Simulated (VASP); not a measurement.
# MgSe (P6_3mc) in VASP: a series of runs

The runs below take MgSe through electric field gradients, with PBE.

Program: VASP 6.6.1. These are calculated values, not measurements. Logs are shortened: lines on timing, memory, paths and dates and some standing lists are left out, and cuts for length are marked.

## (1) The cell of the first run

Symmetry: P6_3mc, No. 186, hexagonal system. Conventional cell: a = 4.221 Å, b = 4.221 Å, c = 6.749 Å, α = 90.00°, β = 90.00°, γ = 120.00°. Mg (site symmetry 3m) has 4 Se at 2.55 to 2.57 Å within 3.4 Å. Within 3.4 Å of Se (site symmetry 3m) lie 4 Mg at 2.55 to 2.57 Å.

## (2) Electric field gradients, PBE (zz strain of -1 %)

INCAR

```
SYSTEM = MgSe
ALGO = Normal
EDIFF = 1E-8
ENCUT = 520
GGA = PE
GGA_COMPAT = .False.
ISIF = 2
ISMEAR = -1
LASPH = .True.
LCHARG = .False.
LEFG = .True.
LREAL = .False.
LWAVE = .False.
NBANDS = 16
NELM = 120
PREC = Accurate
SIGMA = 0.01
```

KPOINTS

```
k-points
0
Gamma
  7 7 4
  0 0 0
```

POSCAR

```
MgSe
1.0
    4.2214672133      0.0000000000      0.0000000000
   -2.1107336067      3.6558978480      0.0000000000
    0.0000000000      0.0000000000      6.7485506517
Mg Se
2 2
Direct
    0.6666666667      0.3333333333      0.4983122400
    0.3333333333      0.6666666667      0.9983122400
    0.6666666667      0.3333333333      0.8766877600
    0.3333333333      0.6666666667      0.3766877600
```

Potentials or basis: VASP PAW PBE potentials, release 64 (Mg, Se).

Command:

```sh
cat potpaw_PBE.64/Mg/POTCAR potpaw_PBE.64/Se/POTCAR > POTCAR
mpirun -np 1 vasp_std > vasp.out
```

OUTCAR:

```text
SYSTEM = MgSe
   EDIFF = 1E-8
   ENCUT = 520
   GGA = PE
   ISIF = 2
   ISMEAR = -1
   LASPH = .True.
   LREAL = .False.
   NELM = 120
   PREC = Accurate

 ion  position               nearest neighbor table
   1  0.667  0.333  0.498-   3 2.55   4 2.57   4 2.57   4 2.57
   2  0.333  0.667  0.998-   4 2.55   3 2.57   3 2.57   3 2.57
   3  0.667  0.333  0.877-   1 2.55   2 2.57   2 2.57   2 2.57
   4  0.333  0.667  0.377-   2 2.55   1 2.57   1 2.57   1 2.57

  LATTYP: Found a hexagonal cell.
 ALAT       =     4.2214672133
 C/A-ratio  =     1.5986268069

  Lattice vectors:

 A1 = (   4.2214672133,   0.0000000000,   0.0000000000)
 A2 = (  -2.1107336067,   3.6558978480,   0.0000000000)
 A3 = (   0.0000000000,   0.0000000000,   6.7485506517)

Analysis of symmetry for initial positions (statically):
=====================================================================
 Subroutine PRICEL returns:
 Original cell was already a primitive cell.

 Routine SETGRP: Setting up the symmetry group for a
 hexagonal supercell.

 Subroutine GETGRP returns: Found 12 space group operations
 (whereof  6 operations were pure point group operations)
 out of a pool of 24 trial point group operations.

The static configuration has the point symmetry C_3v.
 The point group associated with its full space group is C_6v.

Analysis of symmetry for dynamics (positions and initial velocities):
=====================================================================
 Subroutine PRICEL returns:
 Original cell was already a primitive cell.

 Routine SETGRP: Setting up the symmetry group for a
 hexagonal supercell.

 Subroutine GETGRP returns: Found 12 space group operations
 (whereof  6 operations were pure point group operations)
 out of a pool of 24 trial point group operations.

The dynamic configuration has the point symmetry C_3v.
 The point group associated with its full space group is C_6v.

 Subroutine INISYM returns: Found 12 space group operations
 (whereof  6 operations are pure point group operations),
 and found     1 'primitive' translations

----------------------------------------------------------------------------------------

                                     Primitive cell

  volume of cell :     104.1521

  direct lattice vectors                    reciprocal lattice vectors
     4.221467213  0.000000000  0.000000000     0.236884464  0.136765309  0.000000000
    -2.110733607  3.655897848  0.000000000     0.000000000  0.273530619  0.000000000
     0.000000000  0.000000000  6.748550652     0.000000000  0.000000000  0.148179965

  length of vectors
     4.221467213  4.221467213  6.748550652     0.273530619  0.273530619  0.148179965

  position of ions in fractional coordinates (direct lattice)
     0.666666667  0.333333333  0.498312240
     0.333333333  0.666666667  0.998312240
     0.666666667  0.333333333  0.876687760
     0.333333333  0.666666667  0.376687760

  ion indices of the primitive-cell ions
   primitive index   ion index
                 1           1
                 2           2
                 3           3
                 4           4

----------------------------------------------------------------------------------------

 KPOINTS: k-points

Automatic generation of k-mesh.
 Grid dimensions read from file:
 generate k-points for:    7    7    4

 Generating k-lattice:

  Cartesian coordinates                     Fractional coordinates (reciprocal lattice)
     0.033840638  0.019537901  0.000000000     0.142857143  0.000000000  0.000000000
     0.000000000  0.039075803  0.000000000     0.000000000  0.142857143  0.000000000
     0.000000000  0.000000000  0.037044991     0.000000000  0.000000000  0.250000000

  Length of vectors
     0.039075803  0.039075803  0.037044991
[... 40 lines left out ...]
   ions per type =               2   2
   NGX,Y,Z   is equivalent  to a cutoff of  12.60, 12.60, 12.32 a.u.
   NGXF,Y,Z  is equivalent  to a cutoff of  25.20, 25.20, 24.63 a.u.
 SYSTEM =  MgSe
   PREC   = accura    normal or accurate (medium, high low for compatibility)
   ISTART =      0    job   : 0-new  1-cont  2-samecut
   ICHARG =      2    charge: 1-file 2-atom 10-const
   ISPIN  =      1    spin polarized calculation?
   LNONCOLLINEAR =      F non collinear calculations
   LSORBIT =      F    spin-orbit coupling
   LASPH  =      T    aspherical Exc in radial PAW
   ENCUT  =  520.0 eV  38.22 Ry    6.18 a.u.   7.85  7.85 12.55*2*pi/ulx,y,z
   NELM   =    120;   NELMIN=  2; NELMDL= -5     # of ELM steps
   EDIFF  = 0.1E-07   stopping-criterion for ELM
   LREAL  =      F    real-space projection
   EDIFFG = 0.1E-06   stopping-criterion for IOM
   NSW    =      0    number of steps for IOM
   IBRION =     -1    ionic relax: 0-MD 1-quasi-New 2-CG
   NFREE  =      0    steps in history (QN), initial steepest desc. (CG)
   ISIF   =      2    stress and relaxation
   ISYM   =      2    0-nonsym 1-usesym 2-fastsym
   POTIM  = 0.5000    time-step for ionic-motion
   TEBEG  =    0.0;   TEEND  =   0.0 temperature during run
   PSTRESS=    0.0 pullay stress
   NELECT =      16.0000    total number of electrons
   NUPDOWN=      -1.0000    fix difference up-down
   EMIN   =  10.00;   EMAX   =-10.00  energy-range for DOS
   EFERMI =   0.00;   METHOD = LEGACY
   ISMEAR =    -1;   SIGMA  =   0.01  broadening in eV -4-tet -1-fermi 0-gaus
   EFERMI_NEDOS =   21; number of points for ismear=-14 and -15
   IALGO  =     38    algorithm
   IMIX   =      4    mixing-type and parameters
     AMIX     =   0.40;   BMIX     =  1.00
     AMIX_MAG =   1.60;   BMIX_MAG =  1.00
  volume/ion in A,a.u.               =      26.04       175.71
  Fermi-wavevector in a.u.,A,eV,Ry     =   0.876783  1.656880 10.459459  0.768749
  Thomas-Fermi vector in A             =   1.996641
   LORBIT       =      0    0 simple, 1 ext, 2 COOP (PROOUT), +10 PAW based schemes
   GGA     = PE    functional components
   LHFCALC =     F    Hartree Fock is set to
   AEXX    =    0.0000 exact exchange contribution
   IVDW    =     0    specifies the selected vdW correction
   LEPSILON=     F    determine dielectric tensor
   LRPA    =     F    only Hartree local field effects (RPA)
 non-spin polarized calculation
  energy-cutoff  :      520.00
  volume of cell :      104.15
 maximum number of plane-waves:      2840
 NGX is ok and might be reduce to    32
   NGX = 15   NGY = 15   NGZ = 25

 number of electron      16.0000000 magnetization

 Free energy of the ion-electron system (eV)
  ---------------------------------------------------
  ext. energy  EPLUGINS =         0.00000000
  ---------------------------------------------------
  free energy    TOTEN  =       -15.04165360 eV

  energy without entropy =      -15.04165360  energy(sigma->0) =      -15.04165360

 E-fermi :   1.0258     XC(G=0):  -8.2094

 val. band max:        0.8070687064   @ k =   0.0000   0.0000   0.0000
 cond. band min:       3.4932049407   @ k =   0.0000   0.0000   0.0000
 fundamental gap:      2.6861362344
 Fermi energy:         1.0258417636

 k-point     1 :       0.0000    0.0000    0.0000
  band No.  band energies     occupation
      1     -10.9143      2.00000
      2     -10.3049      2.00000
      3      -2.4984      2.00000
      4       0.2554      2.00000
      5       0.2554      2.00000
      6       0.7182      2.00000
[... 433 lines left out ...]
      3      -2.1324      2.00000
      4      -2.1324      2.00000
      5      -1.0433      2.00000
      6      -1.0433      2.00000
[... 8 lines left out ...]
     15       9.2036      0.00000
     16       9.2036      0.00000

------------------------ aborting loop because EDIFF is reached ----------------------------------------

  FORCE on cell =-STRESS in cart. coord.  units (eV):
  Direction    XX          YY          ZZ          XY          YZ          ZX
  --------------------------------------------------------------------------------------
  -------------------------------------------------------------------------------------
  Total        0.8420534      0.8420534      1.4070110     -0.0000000      0.0000000      0.0000000
  in kB       12.9533538     12.9533538     21.6441282     -0.0000000      0.0000000      0.0000000
  external PRESSURE =      15.8502786 kB  Pullay stress =       0.0000000 kB

 VOLUME and BASIS-vectors are now :
 -----------------------------------------------------------------------------
  energy-cutoff  :      520.00
  volume of cell :      104.15
      direct lattice vectors                 reciprocal lattice vectors
     4.221467213  0.000000000  0.000000000     0.236884464  0.136765309  0.000000000
    -2.110733607  3.655897848  0.000000000     0.000000000  0.273530619  0.000000000
     0.000000000  0.000000000  6.748550652     0.000000000  0.000000000  0.148179965

 POSITION                                       TOTAL-FORCE (eV/Angst)
 -----------------------------------------------------------------------------------
      2.11073      1.21863      3.36289         0.000000     -0.000000     -0.087265
     -0.00000      2.43727      6.73716         0.000000     -0.000000     -0.087265
      2.11073      1.21863      5.91637        -0.000000      0.000000      0.087265
     -0.00000      2.43727      2.54210         0.000000     -0.000000      0.087265
 -----------------------------------------------------------------------------------
    total drift:                               -0.000000     -0.000000     -0.000359

  FREE ENERGIE OF THE ION-ELECTRON SYSTEM (eV)
  ---------------------------------------------------
  free  energy   TOTEN  =       -15.0416536022 eV

  energy  without entropy=      -15.0416536022  energy(sigma->0) =      -15.04165360

 Electric field gradients (V/A^2)
---------------------------------------------------------------------
 ion       V_xx      V_yy      V_zz      V_xy      V_xz      V_yz
---------------------------------------------------------------------
   1       0.135     0.135    -0.271     0.000    -0.000     0.000
   2       0.135     0.135    -0.271     0.000     0.000    -0.000
   3       2.843     2.843    -5.686    -0.000     0.000    -0.000
   4       2.843     2.843    -5.686    -0.000    -0.000     0.000
---------------------------------------------------------------------

 Electric field gradients after diagonalization (V/A^2)
 (convention: |V_zz| > |V_xx| > |V_yy|)
----------------------------------------------------------------------
 ion       V_xx      V_yy      V_zz     asymmetry (V_yy - V_xx)/ V_zz
----------------------------------------------------------------------
   1       0.135     0.135    -0.271       0.000
   2       0.135     0.135    -0.271       0.000
   3       2.843     2.843    -5.686       0.000
   4       2.843     2.843    -5.686       0.000
----------------------------------------------------------------------

           NMR quadrupolar parameters

 Cq : quadrupolar parameter    Cq=e*Q*V_zz/h
 eta: asymmetry parameters     (V_yy - V_xx)/ V_zz
 Q  : nuclear electric quadrupole moment in mb (millibarn)
----------------------------------------------------------------------
 ion       Cq(MHz)       eta       Q (mb)
----------------------------------------------------------------------
   1      -0.001       0.000       1.000
   2      -0.001       0.000       1.000
   3      -0.014       0.000       1.000
   4      -0.014       0.000       1.000
----------------------------------------------------------------------
```

Run time: 76 s. Hardware: 1 thread of Intel Xeon 8259CL, shared host; peak memory 0.23 GiB.

Results:

* Free energy: -15.0417 eV
* Pressure: 1.6 GPa
* Largest force: 0.087 eV/Å
* Band gap on the k mesh: 2.69 eV, direct

Forces in eV/Å, atoms in the order of the input:
```
Mg   0.000  0.000 -0.087
Mg   0.000  0.000 -0.087
Se   0.000  0.000  0.087
Se   0.000  0.000  0.087
```

Stress tensor (GPa, compression positive):
```
1.30 0.00 0.00
0.00 1.30 0.00
0.00 0.00 2.16
```

Electric field gradients, principal values (V/Å²):
| atom | least | middle | greatest (by size) |
| --- | --- | --- | --- |
| 1 Mg | 0.135 | 0.135 | -0.271 |
| 2 Mg | 0.135 | 0.135 | -0.271 |
| 3 Se | 2.843 | 2.843 | -5.686 |
| 4 Se | 2.843 | 2.843 | -5.686 |

Caveat: the cell differs from its parent crystal (zz strain of -1 %); without QUAD_EFG the Cq values of the log hold for a quadrupole moment of 1 mb, not for the nuclei.

## (3) Electric field gradients, PBE (zz strain of +2 %)

INCAR

```
SYSTEM = MgSe
  ALGO = Normal
  EDIFF = 1E-8
  ENCUT = 520
  GGA = PE
  GGA_COMPAT = .False.
  ISIF = 2
  ISMEAR = -1
  LASPH = .True.
  LCHARG = .False.
  LEFG = .True.
  LREAL = .False.
  LWAVE = .False.
  NBANDS = 16
  NELM = 120
  PREC = Accurate
  SIGMA = 0.01
```

KPOINTS is that of step 2.

Changes to POSCAR since step 2:

```diff
@@ -4,3 +4,3 @@
    -2.1107336067      3.6558978480      0.0000000000
-    0.0000000000      0.0000000000      6.7485506517
+    0.0000000000      0.0000000000      6.9530521866
 Mg Se
```

Potentials or basis: VASP PAW PBE potentials, release 64 (Mg, Se).

Command:

```sh
cat potpaw_PBE.64/Mg/POTCAR potpaw_PBE.64/Se/POTCAR > POTCAR
mpirun -np 1 vasp_std > vasp.out
```

OUTCAR:

```text
SYSTEM = MgSe
   EDIFF = 1E-8
   ENCUT = 520
   GGA = PE
   ISIF = 2
   ISMEAR = -1
   LASPH = .True.
   LREAL = .False.
   NELM = 120
   PREC = Accurate

 ion  position               nearest neighbor table
   1  0.667  0.333  0.498-   4 2.58   4 2.58   4 2.58   3 2.63
   2  0.333  0.667  0.998-   3 2.58   3 2.58   3 2.58   4 2.63
   3  0.667  0.333  0.877-   2 2.58   2 2.58   2 2.58   1 2.63
   4  0.333  0.667  0.377-   1 2.58   1 2.58   1 2.58   2 2.63

  LATTYP: Found a hexagonal cell.
 ALAT       =     4.2214672133
 C/A-ratio  =     1.6470700435

  Lattice vectors:

[... 682 lines left out ...]
 ion       V_xx      V_yy      V_zz      V_xy      V_xz      V_yz
---------------------------------------------------------------------
   1      -1.411    -1.411     2.822     0.000     0.000    -0.000
   2      -1.411    -1.411     2.822     0.000    -0.000     0.000
   3      -3.941    -3.941     7.883    -0.000     0.000    -0.000
   4      -3.941    -3.941     7.883    -0.000    -0.000     0.000
---------------------------------------------------------------------

 Electric field gradients after diagonalization (V/A^2)
 (convention: |V_zz| > |V_xx| > |V_yy|)
----------------------------------------------------------------------
 ion       V_xx      V_yy      V_zz     asymmetry (V_yy - V_xx)/ V_zz
----------------------------------------------------------------------
   1      -1.411    -1.411     2.822       0.000
   2      -1.411    -1.411     2.822       0.000
   3      -3.941    -3.941     7.883       0.000
   4      -3.941    -3.941     7.883       0.000
----------------------------------------------------------------------

           NMR quadrupolar parameters

 Cq : quadrupolar parameter    Cq=e*Q*V_zz/h
 eta: asymmetry parameters     (V_yy - V_xx)/ V_zz
 Q  : nuclear electric quadrupole moment in mb (millibarn)
----------------------------------------------------------------------
 ion       Cq(MHz)       eta       Q (mb)
----------------------------------------------------------------------
   1       0.007       0.000       1.000
   2       0.007       0.000       1.000
   3       0.019       0.000       1.000
   4       0.019       0.000       1.000
----------------------------------------------------------------------
```

Wall time 82 s (1 thread of Intel Xeon 8259CL, shared host); peak memory 0.24 GiB.

What came out:

```
Free energy            : -15.0531 eV
Pressure               : 0.2 GPa
Largest force          : 0.109 eV/Å
Band gap on the k mesh : 2.60 eV, direct
```

Forces on the atoms (eV/Å):
```
Mg   0.000  0.000  0.109
Mg   0.000  0.000  0.109
Se   0.000  0.000 -0.109
Se   0.000  0.000 -0.109
```

Levels at points of the mesh, in eV from the valence-band top:
```tsv
k point	band 4	band 5	band 6	band 7	band 8	band 9	band 10	band 11	band 12	band 13
(0.00, 0.00, 0.00)	-0.40	-0.40	0.00	0.00	0.00	2.60	3.99	6.87	6.87	7.16
(0.00, 0.00, 0.50)	-1.95	-0.21	-0.21	-0.21	-0.21	4.16	4.16	6.87	6.87	7.07
```

Electric field gradients, principal values (V/Å²):
| atom | least | middle | greatest (by size) |
| --- | --- | --- | --- |
| 1 Mg | -1.411 | -1.411 | 2.822 |
| 2 Mg | -1.411 | -1.411 | 2.822 |
| 3 Se | -3.941 | -3.941 | 7.883 |
| 4 Se | -3.941 | -3.941 | 7.883 |

Caveat: the cell differs from its parent crystal (zz strain of +2 %); without QUAD_EFG the Cq values of the log hold for a quadrupole moment of 1 mb, not for the nuclei.
